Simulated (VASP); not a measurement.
# Mg8H (I-4m2) in VASP: relaxation of cell and atoms with PBE

Aim: the relaxation of cell and atoms of Mg8H with PBE.

All numbers are computed with VASP 6.6.1; they aren't measurements. Logs are shortened: lines on timing, memory, paths and dates and some standing lists are left out, and cuts for length are marked.

## (1) The cell of the first run

The structure is tetragonal, space group I-4m2 (No. 119). Conventional cell: a = 7.084 Å, b = 7.084 Å, c = 7.493 Å, α = 90.00°, β = 90.00°, γ = 90.00°. Within 2.6 Å of Mg (site symmetry m) lie 1 H at 1.99 Å. Mg (site symmetry m) has 14 Mg at 3.12 to 4.18 Å and 3 H at 3.59 to 3.95 Å within 4.2 Å. H (site symmetry -4m2) has 4 Mg at 1.99 Å within 2.6 Å.

## (2) Relaxation of cell and atoms, PBE

File INCAR:

```
PREC = Accurate
ENCUT = 600
EDIFF = 1E-7
ISMEAR = 0
SIGMA = 0.1
LREAL = False
LASPH = True
NELM = 60
ALGO = Normal
ISIF = 3
LWAVE = False
LCHARG = False
GGA = PE
IBRION = 2
NSW = 90
EDIFFG = -0.025
```

File KPOINTS:

```
regular mesh
0
Gamma
  6 6 6
```

File POSCAR:

```
Mg8H
1.0
   -3.5420637774      3.5420637774      3.7462880793
    3.5420637774     -3.5420637774      3.7462880793
    3.5420637774      3.5420637774     -3.7462880793
Mg H
8 1
Direct
   -0.0287601853     -0.0074767022      0.0212834831
   -0.0010394582     -0.0271136110      0.5260741528
    0.0500436684      0.5287601853      0.0212834831
   -0.0287601853      0.4499563316      0.4787165169
    0.4468122363     -0.0271136110     -0.0260741528
    0.5271136110      0.0531877637      0.5260741528
    0.5271136110      0.5010394582     -0.0260741528
    0.5074767022      0.5287601853      0.4787165169
    0.1250000000      0.3750000000      0.2500000000
```

Potentials or basis: VASP PAW PBE potentials, release 64 (Mg, H).

Command:

```bash
$ cat potpaw_PBE.64/Mg/POTCAR potpaw_PBE.64/H/POTCAR > POTCAR
$ mpirun -np 1 vasp_std > vasp.out
```

OUTCAR:

```text
PREC = Accurate
   ENCUT = 600
   EDIFF = 1E-7
   ISMEAR = 0
   LREAL = False
   LASPH = True
   NELM = 60
   ISIF = 3
   GGA = PE
   IBRION = 2
   NSW = 90
   EDIFFG = -0.025

 ion  position               nearest neighbor table
   1  0.971  0.993  0.021-   9 1.99   3 3.08   8 3.08   2 3.12   5 3.12   5 3.15   2 3.15   4 3.24
                             8 3.25   3 3.25   7 3.34   6 3.57   6 3.57
   2  0.999  0.973  0.526-   1 3.12   4 3.12   6 3.13   7 3.13   4 3.15   1 3.15   5 3.17   7 3.20
                             6 3.20   8 3.34   3 3.57   3 3.57
   3  0.050  0.529  0.021-   9 1.99   1 3.08   4 3.08   7 3.12   6 3.12   6 3.15   7 3.15   8 3.24
                             1 3.25   4 3.25   5 3.34   2 3.57   2 3.57
   4  0.971  0.450  0.479-   9 1.99   8 3.08   3 3.08   2 3.12   5 3.12   5 3.15   2 3.15   1 3.24
                             8 3.25   3 3.25   6 3.34   7 3.57   7 3.57
   5  0.447  0.973  0.974-   4 3.12   1 3.12   7 3.13   6 3.13   1 3.15   4 3.15   2 3.17   6 3.20
                             7 3.20   3 3.34   8 3.57   8 3.57
   6  0.527  0.053  0.526-   3 3.12   8 3.12   2 3.13   5 3.13   8 3.15   3 3.15   7 3.17   5 3.20
                             2 3.20   4 3.34   1 3.57   1 3.57
   7  0.527  0.501  0.974-   3 3.12   8 3.12   5 3.13   2 3.13   8 3.15   3 3.15   6 3.17   2 3.20
                             5 3.20   1 3.34   4 3.57   4 3.57
   8  0.507  0.529  0.479-   9 1.99   4 3.08   1 3.08   7 3.12   6 3.12   6 3.15   7 3.15   3 3.24
                             4 3.25   1 3.25   2 3.34   5 3.57   5 3.57
   9  0.125  0.375  0.250-   1 1.99   8 1.99   4 1.99   3 1.99

  LATTYP: Found a body centered tetragonal cell.
 ALAT       =     7.0841275548
 C/A-ratio  =     1.0576568675

  Lattice vectors:

 A1 = (  -3.5420637774,   3.5420637774,   3.7462880793)
 A2 = (   3.5420637774,  -3.5420637774,   3.7462880793)
 A3 = (   3.5420637774,   3.5420637774,  -3.7462880793)

Analysis of symmetry for initial positions (statically):
=====================================================================
 Subroutine PRICEL returns:
 Original cell was already a primitive cell.

 Routine SETGRP: Setting up the symmetry group for a
 body centered tetragonal supercell.

 Subroutine GETGRP returns: Found  8 space group operations
 (whereof  2 operations were pure point group operations)
 out of a pool of 16 trial point group operations.

The static configuration has the point symmetry C_1h.
 The point group associated with its full space group is D_2d.

Analysis of symmetry for dynamics (positions and initial velocities):
=====================================================================
 Subroutine PRICEL returns:
 Original cell was already a primitive cell.

 Routine SETGRP: Setting up the symmetry group for a
 body centered tetragonal supercell.

 Subroutine GETGRP returns: Found  8 space group operations
 (whereof  2 operations were pure point group operations)
 out of a pool of 16 trial point group operations.

The dynamic configuration has the point symmetry C_1h.
 The point group associated with its full space group is D_2d.

 Subroutine INISYM returns: Found  8 space group operations
 (whereof  2 operations are pure point group operations),
 and found     1 'primitive' translations

----------------------------------------------------------------------------------------

                                     Primitive cell

  volume of cell :     188.0070

  direct lattice vectors                    reciprocal lattice vectors
    -3.542063777  3.542063777  3.746288079     0.000000000  0.141160643  0.133465444
     3.542063777 -3.542063777  3.746288079     0.141160643  0.000000000  0.133465444
     3.542063777  3.542063777 -3.746288079     0.141160643  0.141160643  0.000000000

  length of vectors
     6.255166343  6.255166343  6.255166343     0.194266188  0.194266188  0.199631296

  position of ions in fractional coordinates (direct lattice)
     0.971239815  0.992523298  0.021283483
     0.998960542  0.972886389  0.526074153
     0.050043668  0.528760185  0.021283483
     0.971239815  0.449956332  0.478716517
     0.446812236  0.972886389  0.973925847
     0.527113611  0.053187764  0.526074153
     0.527113611  0.501039458  0.973925847
     0.507476702  0.528760185  0.478716517
     0.125000000  0.375000000  0.250000000

  ion indices of the primitive-cell ions
   primitive index   ion index
                 1           1
                 2           2
                 3           3
                 4           4
                 5           5
                 6           6
                 7           7
                 8           8
                 9           9

----------------------------------------------------------------------------------------

 KPOINTS: regular mesh

Automatic generation of k-mesh.
 Grid dimensions read from file:
 generate k-points for:    6    6    6

 Generating k-lattice:

  Cartesian coordinates                     Fractional coordinates (reciprocal lattice)
     0.000000000  0.023526774  0.022244241     0.166666667  0.000000000 -0.000000000
     0.023526774  0.000000000  0.022244241     0.000000000  0.166666667 -0.000000000
     0.023526774  0.023526774  0.000000000     0.000000000  0.000000000  0.166666667

  Length of vectors
     0.032377698  0.032377698  0.033271883

  Shift w.r.t. Gamma in fractional coordinates (k-lattice)
     0.000000000  0.000000000  0.000000000

 Subroutine IBZKPT returns following result:
 ===========================================

 Found     30 irreducible k-points:

 Following reciprocal coordinates:
            Coordinates               Weight
  0.000000  0.000000  0.000000      1.000000
  0.166667  0.000000 -0.000000      8.000000
  0.333333  0.000000 -0.000000      8.000000
  0.500000  0.000000 -0.000000      4.000000
  0.166667  0.166667 -0.000000      8.000000
  0.333333  0.166667 -0.000000     16.000000
[... 16 lines left out ...]
 -0.333333 -0.333333  0.166667      8.000000
 -0.166667 -0.333333  0.166667      8.000000
 [... further k-points ...]
   k-points           NKPTS =     30   k-points in BZ     NKDIM =     30   number of bands    NBANDS=     13
   number of dos      NEDOS =    301   number of ions     NIONS =      9
   total plane-waves  NPLWV = 125000
   dimension x,y,z NGX =    50 NGY =   50 NGZ =   50
   dimension x,y,z NGXF=   100 NGYF=  100 NGZF=  100
   ions per type =               8   1
   NGX,Y,Z   is equivalent  to a cutoff of  13.29, 13.29, 13.29 a.u.
   NGXF,Y,Z  is equivalent  to a cutoff of  26.58, 26.58, 26.58 a.u.
 SYSTEM =  unknown system
   PREC   = accura    normal or accurate (medium, high low for compatibility)
   ISTART =      0    job   : 0-new  1-cont  2-samecut
   ICHARG =      2    charge: 1-file 2-atom 10-const
   ISPIN  =      1    spin polarized calculation?
   LNONCOLLINEAR =      F non collinear calculations
   LSORBIT =      F    spin-orbit coupling
   LASPH  =      T    aspherical Exc in radial PAW
   ENCUT  =  600.0 eV  44.10 Ry    6.64 a.u.  12.49 12.49 12.49*2*pi/ulx,y,z
   NELM   =     60;   NELMIN=  2; NELMDL= -5     # of ELM steps
   EDIFF  = 0.1E-06   stopping-criterion for ELM
   LREAL  =      F    real-space projection
   EDIFFG = -.3E-01   stopping-criterion for IOM
   NSW    =     90    number of steps for IOM
   IBRION =      2    ionic relax: 0-MD 1-quasi-New 2-CG
   NFREE  =      1    steps in history (QN), initial steepest desc. (CG)
   ISIF   =      3    stress and relaxation
   ISYM   =      2    0-nonsym 1-usesym 2-fastsym
   POTIM  = 0.5000    time-step for ionic-motion
   TEBEG  =    0.0;   TEEND  =   0.0 temperature during run
   PSTRESS=    0.0 pullay stress
   NELECT =      17.0000    total number of electrons
   NUPDOWN=      -1.0000    fix difference up-down
   EMIN   =  10.00;   EMAX   =-10.00  energy-range for DOS
   EFERMI =   0.00;   METHOD = LEGACY
   ISMEAR =     0;   SIGMA  =   0.10  broadening in eV -4-tet -1-fermi 0-gaus
   EFERMI_NEDOS =   21; number of points for ismear=-14 and -15
   IALGO  =     38    algorithm
   IMIX   =      4    mixing-type and parameters
     AMIX     =   0.40;   BMIX     =  1.00
     AMIX_MAG =   1.60;   BMIX_MAG =  1.00
  volume/ion in A,a.u.               =      20.89       140.97
  Fermi-wavevector in a.u.,A,eV,Ry     =   0.734796  1.388562  7.346118  0.539924
  Thomas-Fermi vector in A             =   1.827836
   LORBIT       =      0    0 simple, 1 ext, 2 COOP (PROOUT), +10 PAW based schemes
   GGA     = PE    functional components
   LHFCALC =     F    Hartree Fock is set to
   AEXX    =    0.0000 exact exchange contribution
   IVDW    =     0    specifies the selected vdW correction
   LEPSILON=     F    determine dielectric tensor
   LRPA    =     F    only Hartree local field effects (RPA)
 conjugate gradient relaxation of ions
 non-spin polarized calculation
 Gauss-broadening in eV      SIGMA  =   0.10
  energy-cutoff  :      600.00
  volume of cell :      188.01
 maximum number of plane-waves:      6303
 NGX is ok and might be reduce to    50

--------------------------------------- Ionic step        1  -------------------------------------------

 number of electron      17.0000000 magnetization

 Free energy of the ion-electron system (eV)
  ---------------------------------------------------
  ext. energy  EPLUGINS =         0.00000000
  ---------------------------------------------------
  free energy    TOTEN  =       -15.05471463 eV

  energy without entropy =      -15.03673424  energy(sigma->0) =      -15.04572443

------------------------ aborting loop because EDIFF is reached ----------------------------------------

  FORCE on cell =-STRESS in cart. coord.  units (eV):
  Direction    XX          YY          ZZ          XY          YZ          ZX
  --------------------------------------------------------------------------------------
  -------------------------------------------------------------------------------------
  Total       -0.3342109     -0.3342109      0.1447056      0.0000000      0.0000000      0.0000000
  in kB       -2.8481137     -2.8481137      1.2331671      0.0000000      0.0000000      0.0000000
  external PRESSURE =      -1.4876868 kB  Pullay stress =       0.0000000 kB
[... 110 lines left out ...]
  FREE ENERGIE OF THE ION-ELECTRON SYSTEM (eV)
  ---------------------------------------------------
  free  energy   TOTEN  =       -15.0577930865 eV

  energy  without entropy=      -15.0393645966  energy(sigma->0) =      -15.04857884

[... ionic steps 4 to 9 ...]

--------------------------------------- Ionic step       10  -------------------------------------------

 number of electron      17.0000000 magnetization

------------------------ aborting loop because EDIFF is reached ----------------------------------------

  FORCE on cell =-STRESS in cart. coord.  units (eV):
  Direction    XX          YY          ZZ          XY          YZ          ZX
  --------------------------------------------------------------------------------------
  -------------------------------------------------------------------------------------
  Total        0.0956863      0.0956863      0.0197153      0.0000000     -0.0000000      0.0000000
  in kB        0.8194096      0.8194096      0.1688317      0.0000000     -0.0000000      0.0000000
  external PRESSURE =       0.6025503 kB  Pullay stress =       0.0000000 kB
[... 71 lines left out ...]
  energy  without entropy=      -15.0451700371  energy(sigma->0) =      -15.05360125

--------------------------------------- Ionic step       12  -------------------------------------------

 number of electron      17.0000000 magnetization

 Free energy of the ion-electron system (eV)
  ---------------------------------------------------
  ext. energy  EPLUGINS =         0.00000000
  ---------------------------------------------------
  free energy    TOTEN  =       -15.06254523 eV

  energy without entropy =      -15.04567033  energy(sigma->0) =      -15.05410778

 E-fermi :   2.6199     XC(G=0):  -8.4992

 val. band max:        2.5682955646   @ k =   0.3333   0.0000  -0.0000
 cond. band min:       2.6232847094   @ k =  -0.1667   0.3333   0.1667
 fundamental gap:      0.0549891449
 Fermi energy:         2.6198983923

 k-point     1 :       0.0000    0.0000    0.0000
  band No.  band energies     occupation
      1      -4.9382      2.00000
      2      -2.0972      2.00000
      3       0.9362      2.00000
      4       1.0323      2.00000
      5       1.0323      2.00000
      6       1.1660      2.00000
      7       1.3589      2.00000
      8       1.4279      2.00000
      9       1.4550      2.00000
     10       1.4550      2.00000
     11       1.5065      2.00000
     12       2.0928      2.00000
     13       2.0928      2.00000
[... 353 lines left out ...]
 k-point    24 :      -0.1667   -0.3333    0.1667
  band No.  band energies     occupation
      1      -4.4447      2.00000
      2      -2.5001      2.00000
      3      -1.1797      2.00000
      4      -0.5056      2.00000
      5       0.0861      2.00000
      6       0.8177      2.00000
      7       1.3219      2.00000
      8       1.4431      2.00000
      9       2.8084      0.00768
     10       3.3871      0.00000
     11       3.4693      0.00000
     12       3.9556      0.00000
     13       4.2916      0.00000

 [... further k-points ...]

------------------------ aborting loop because EDIFF is reached ----------------------------------------

  FORCE on cell =-STRESS in cart. coord.  units (eV):
  Direction    XX          YY          ZZ          XY          YZ          ZX
  --------------------------------------------------------------------------------------
  -------------------------------------------------------------------------------------
  Total       -0.0024540     -0.0024540     -0.0264248      0.0000000      0.0000000      0.0000000
  in kB       -0.0209806     -0.0209806     -0.2259211      0.0000000      0.0000000      0.0000000
  external PRESSURE =      -0.0892941 kB  Pullay stress =       0.0000000 kB
[... 24 lines left out ...]
  FREE ENERGIE OF THE ION-ELECTRON SYSTEM (eV)
  ---------------------------------------------------
  free  energy   TOTEN  =       -15.0625452285 eV

  energy  without entropy=      -15.0456703329  energy(sigma->0) =      -15.05410778

 reached required accuracy - stopping structural energy minimisation
```

Run time: 4.9 min. Hardware: 1 thread of Intel Xeon 6975P-C (Granite Rapids), shared host; peak memory 0.42 GiB.

Results:

| Quantity | Value |
| --- | --- |
| Free energy | -15.0625 eV |
| Relaxed volume | 20.82 Å³/atom |
| Relaxed cell | a = 6.258 Å, b = 6.258 Å, c = 6.258 Å, α = 112.30°, β = 112.30°, γ = 103.95° |
| Space group after relaxing (to 0.1 Å) | I-4m2 (No. 119) |
| Energy gained by relaxing | 0.9 meV/atom |
| Ionic steps | 12 |
| Pressure after relaxing | 0.0 GPa |
| Largest force after relaxing | 0.019 eV/Å |

Forces in eV/Å, atoms in the order of the input:
```
Mg  -0.012  0.000  0.008
Mg   0.000 -0.019  0.003
Mg   0.000 -0.012 -0.008
Mg   0.012  0.000  0.008
Mg   0.000  0.019  0.003
Mg  -0.019  0.000 -0.003
Mg   0.019  0.000 -0.003
Mg   0.000  0.012 -0.008
H    0.000  0.000  0.000
```

Step by step:
```csv
step,energy change (eV),largest force (eV/Å),pressure (GPa),volume (Å³)
1,0.0000,0.0484,-0.15,188.01
2,-0.0017,0.0318,-0.05,187.48
3,-0.0031,0.0101,0.14,186.52
4,-0.0040,0.0112,0.06,186.94
5,-0.0046,0.0389,-0.16,188.08
6,-0.0047,0.0313,-0.10,187.77
7,-0.0055,0.0258,-0.08,187.67
8,-0.0071,0.0324,-0.01,187.38
9,-0.0060,0.0552,0.16,186.72
10,-0.0071,0.0417,0.06,187.09
11,-0.0073,0.0374,0.03,187.22
12,-0.0078,0.0191,-0.01,187.40
```

Final structure:
```
Mg H
1.0
    -3.48600    3.48600    3.85524
     3.48600   -3.48600    3.85524
     3.48600    3.48600   -3.85524
Mg H
8 1
Direct
  0.97170 0.99230 0.02060
  0.00043 0.97410 0.52633
  0.04890 0.52830 0.02060
  0.97170 0.45110 0.47940
  0.44776 0.97410 0.97367
  0.52590 0.05224 0.52633
  0.52590 0.49957 0.97367
  0.50770 0.52830 0.47940
  0.12500 0.37500 0.25000
```

Caveat: the highest band is partly filled, so the run has too few bands.
